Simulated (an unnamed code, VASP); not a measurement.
**RbBr: VASP beside the unnamed code**

POSCAR

```
RbBr
1.0
    0.0000000000      3.4608260907      3.4608260907
    3.4608260907      0.0000000000      3.4608260907
    3.4608260907      3.4608260907      0.0000000000
Rb Br
1 1
Direct
    0.0000000000      0.0000000000      0.0000000000
    0.5000000000      0.5000000000      0.5000000000
```

File INCAR.step1:

```
SYSTEM = RbBr
ALGO = Normal
EDIFF = 1E-5
ENCUT = 400
GGA = PE
GGA_COMPAT = .FALSE.
ISIF = 2
ISMEAR = 0
LASPH = .TRUE.
LCHARG = .FALSE.
LREAL = .FALSE.
LWAVE = .TRUE.
NBANDS = 15
NELM = 120
PREC = Accurate
SIGMA = 0.5
```

INCAR.step2

```
SYSTEM = RbBr
ALGO = Normal
EDIFF = 1E-6
ENCUT = 400
GGA = PE
GGA_COMPAT = .FALSE.
HFSCREEN = 0.2079
ISIF = 2
ISMEAR = 0
ISTART = 1
LASPH = .TRUE.
LCHARG = .FALSE.
LHFCALC = .TRUE.
LREAL = .FALSE.
LWAVE = .FALSE.
NBANDS = 15
NELM = 120
PREC = Accurate
PRECFOCK = Normal
SIGMA = 0.5
```

KPOINTS

```
k-points
0
G
  4 4 4
  0 0 0
```

Input for the unnamed code:

```yaml
crystal:
  lattice:
    - [0.0, 3.4608260907, 3.4608260907]
    - [3.4608260907, 0.0, 3.4608260907]
    - [3.4608260907, 3.4608260907, 0.0]
  atoms:
    - { symbol: Rb, position: [0.0, 0.0, 0.0] }
    - { symbol: Br, position: [0.5, 0.5, 0.5] }
kpoints:
  mp_grid: { grid: [4, 4, 4] }
hamiltonian:
  xc: hse06
scf:
  occupations: { method: gaussian, width: 0.5 }
  n_extra_bands: 4
output:
  forces: true
  stress: true
  eigenvalues: true
```

Alike in both runs: task single point; functional HSE06; k mesh 4 × 4 × 4; occupations gaussian, width 0.5 eV; no spin polarisation.

|  | VASP | unnamed code |
| --- | --- | --- |
| version | VASP 6.6.1 | unnamed code |
| potentials or method | VASP PAW PBE potentials, release 64 (Rb_sv, Br) | plane waves |
| plane-wave cutoff (eV) | 400 | 420 |
| valence electrons in the cell | 16 | 16 |

```csv
,VASP,unnamed code,unnamed code less VASP
gap on the k mesh at the Fermi level (eV),5.44,5.44,+0.001
pressure (GPa),0.3,0.3,+0.02
```

The functional is the same, so the differences come from potentials, cutoffs and numerics. The unnamed code's warnings: stress exchange threshold loose, stress scf threshold loose.

Cost of the runs:

- unnamed code: 19 s of wall time on 4 threads (processor not recorded), started by `dft run input.yaml --threads 4 --pin off --max-ram 3686MiB --backend cpu --events-out ev --progress --plain --runs-dir out`.

Each time is that of a single run on a host shared with other jobs, which can slow it. A run may also have computed things that aren't shown. The unnamed code was a development build.
